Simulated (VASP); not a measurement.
Set up this calculation in VASP 6.6.1, as the native input.

- Task: single point
- Functional: PBE
- Potentials or basis: VASP PAW PBE potentials, release 64 (Pb_d)
- Cutoff: 520 eV
- k mesh: 6 × 6 × 2
- Occupations: gaussian, width 0.1 eV
- Spin: no spin polarisation
- Dipole correction: no
- Further INCAR settings: ALGO = Normal; EDIFF = 1e-06; NBANDS = 36

The structure of Pb lies in POSCAR:

```
Pb
1.0
    3.5730018726      0.0000000000      0.0000000000
   -1.7865009363      3.0943103895      0.0000000000
    0.0000000000      0.0000000000     11.9427550767
Pb
4
Direct
    0.3333333333      0.6666666667      0.1150920963
    0.6666666667      0.3333333333      0.6150920963
    0.3333333333      0.6666666667      0.3849079037
    0.6666666667      0.3333333333      0.8849079037
```

This isn't the form of Pb at room conditions, which is fcc.

These files were run (other wordings do the same):

INCAR

```
SYSTEM = Pb
ALGO = Normal
EDIFF = 1E-6
ENCUT = 520
GGA = PE
ISIF = 2
ISMEAR = 0
LASPH = .TRUE.
LCHARG = .FALSE.
LREAL = .FALSE.
LWAVE = .FALSE.
NBANDS = 36
NELM = 100
PREC = Accurate
SIGMA = 0.1
```

KPOINTS

```
k-points
0
G
  6 6 2
  0 0 0
```

Potentials or basis: VASP PAW PBE potentials, release 64 (Pb_d).

Command:

```sh
$ cat potpaw_PBE.64/Pb_d/POTCAR > POTCAR
$ mpirun -np 1 vasp_std > vasp.out
```

It gave:

```json
{"Pressure": "-0.1 GPa", "Largest force": "0.014 eV/Å", "Band gap on the k mesh": "zero (bands 28 and 29 overlap by 6.65 eV)"}
```

Caveat: spin-orbit coupling is left out, which moves the levels of the heavy elements.

Wall time 30 s on 1 thread of Intel(R) Xeon(R) 6975P-C (Granite Rapids), with other jobs on the host, peak memory 0.26 GiB.
